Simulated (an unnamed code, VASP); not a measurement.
## V2O3 in VASP and in the unnamed code

INCAR

```
ALGO = Normal ; EDIFF = 1E-6
ENCUT = 600 ; GGA = PE
GGA_COMPAT = F ; ISIF = 2
ISMEAR = 0 ; ISPIN = 2
LASPH = T ; LCHARG = T
LDAU = T ; LDAUJ = 0 0
LDAUL = 2 -1 ; LDAUPRINT = 1
LDAUTYPE = 2 ; LDAUU = 3.25 0
LELF = T ; LMAXMIX = 4
LORBIT = 11 ; LREAL = F
LVHAR = T ; LWAVE = F
MAGMOM = 1.67 -1.67 -1.67 1.67 0 0 0 0 0 0 ; NBANDS = 59
NELM = 200 ; PREC = Accurate
SIGMA = 0.05
```

KPOINTS

```
k-points
0
Gamma
  4 4 4
```

Contents of POSCAR:

```
V2O3
1.0
    2.5499608459      1.4722206798      4.6822979261
   -2.5516334140      1.4723415039      4.6830730991
   -0.0007316473     -2.9459499483      4.6830730013
V O
4 6
Direct
    0.3512709074      0.3512267629      0.3512802117
    0.1487290832      0.1487197924      0.1487732442
    0.6487449019      0.6487832649      0.6486913150
    0.8512551123      0.8513086832      0.8512167200
    0.5526813191      0.9473099737      0.2499639876
    0.2500000034      0.5526479629      0.9473520321
    0.9473186907      0.2500360040      0.5526900252
    0.4473282148      0.0526588880      0.7500002154
    0.7499999966      0.4473088804      0.0526911311
    0.0526717707      0.7499997879      0.4473411174
```

Input for the unnamed code:

```yaml
crystal:
  lattice:
    - [2.5499608459, 1.4722206798, 4.6822979261]
    - [-2.551633414, 1.4723415039, 4.6830730991]
    - [-0.0007316473, -2.9459499483, 4.6830730013]
  atoms:
    - { symbol: V, position: [0.3512709074, 0.3512267629, 0.3512802117], spin: 1.67 }
    - { symbol: V, position: [0.1487290832, 0.1487197924, 0.1487732442], spin: -1.67 }
    - { symbol: V, position: [0.6487449019, 0.6487832649, 0.648691315], spin: -1.67 }
    - { symbol: V, position: [0.8512551123, 0.8513086832, 0.85121672], spin: 1.67 }
    - { symbol: O, position: [0.5526813191, 0.9473099737, 0.2499639876] }
    - { symbol: O, position: [0.2500000034, 0.5526479629, 0.9473520321] }
    - { symbol: O, position: [0.9473186907, 0.250036004, 0.5526900252] }
    - { symbol: O, position: [0.4473282148, 0.052658888, 0.7500002154] }
    - { symbol: O, position: [0.7499999966, 0.4473088804, 0.0526911311] }
    - { symbol: O, position: [0.0526717707, 0.7499997879, 0.4473411174] }
basis:
  ecutwfc: 420
  ecutrho_ratio: 4
kpoints:
  mp_grid: { grid: [4, 4, 4] }
  band_path:
    path:
      - [[0.0, 0.0, 0.0], [-3.0e-08, -0.36627429, 0.36627424]]
      - [[-1.0e-08, 0.36627426, 0.63372572], [0.0, 0.5, 0.5], [0.0, 0.0, 0.0], [-0.5, 0.0, 0.0], [-0.50000002, -0.23257984, 0.23257981]]
      - [[-0.50000002, -0.76742019, -0.23257984], [-0.5, -0.5, -0.5], [0.0, 0.0, 0.0]]
      - [[-0.50000002, -0.50000002, -2.0e-08], [0.0, 0.0, 0.0], [-2.0e-08, -2.0e-08, 0.49999998]]
    npoints: 10
hamiltonian:
  xc: pbe
  hubbard: { sites: [{ species: V, l: d, u_eff: 3.25 }] }
scf:
  occupations: { method: gaussian, width: 0.05 }
  lower_state_search: "off"
  n_extra_bands: 35
output:
  forces: true
  stress: true
  eigenvalues: true
  populations: true
  hubbard: { sites: [{ species: V, l: d }] }
  dos: { projected: true, de: 0.02, nscf_kmesh: { grid: [6, 6, 6] } }
  bader: false
magnetization:
  spin_polarized: true
checkpoint:
  read: start.run
  write: ck
  compress: false
  write_wavefunctions: false
  write_every: 100000
```

Alike in both runs: task single point; functional PBE; k mesh 4 × 4 × 4; occupations gaussian, width 0.05 eV; collinear spin; Hubbard terms V d U = 3.25 eV.

```csv
,VASP,unnamed code
version,VASP 6.6.1,unnamed code
potentials or method,"VASP PAW PBE potentials, release 64 (V_sv, O)","scalar-relativistic, plane waves, PAW"
plane-wave cutoff (eV),600,420
valence electrons in the cell,88,88
```

```tsv
	VASP	unnamed code	unnamed code less VASP
gap on the k mesh at the Fermi level (eV)	1.50	1.64	+0.146
least direct gap on the mesh (eV)	1.50	1.64	+0.146
pressure (GPa)	3.1	0.0	-3.05
traceless stress, the component that is largest in VASP (GPa)	-0.14	0.00	+0.145
rms of the force components (eV/Å)	0.018	0.001	-0.0167
net moment per atom (μB)	0.00	0.00	0.000
size of the moment on the site where the two differ most (μB)	1.85	1.52	-0.326
```

Site moments also hang on the region over which each program counts them. The programs project onto different local orbitals, so the same U acts differently, and such runs can settle in different states. Atom by atom the forces differ by 0.018 eV/Å (rms over components).

Cost of the runs:

- unnamed code: 68 s of wall time on 4 threads of an Intel Xeon Platinum 8259CL (Skylake/Cascade Lake), started by `dft run input.yaml --threads 4 --pin off --max-ram 10240MiB --backend cpu --events-out ev --progress --plain --runs-dir out`.

Each run was timed once on a host shared with other jobs, which can slow it. A time includes anything else that the run computed. The unnamed code was a development build.
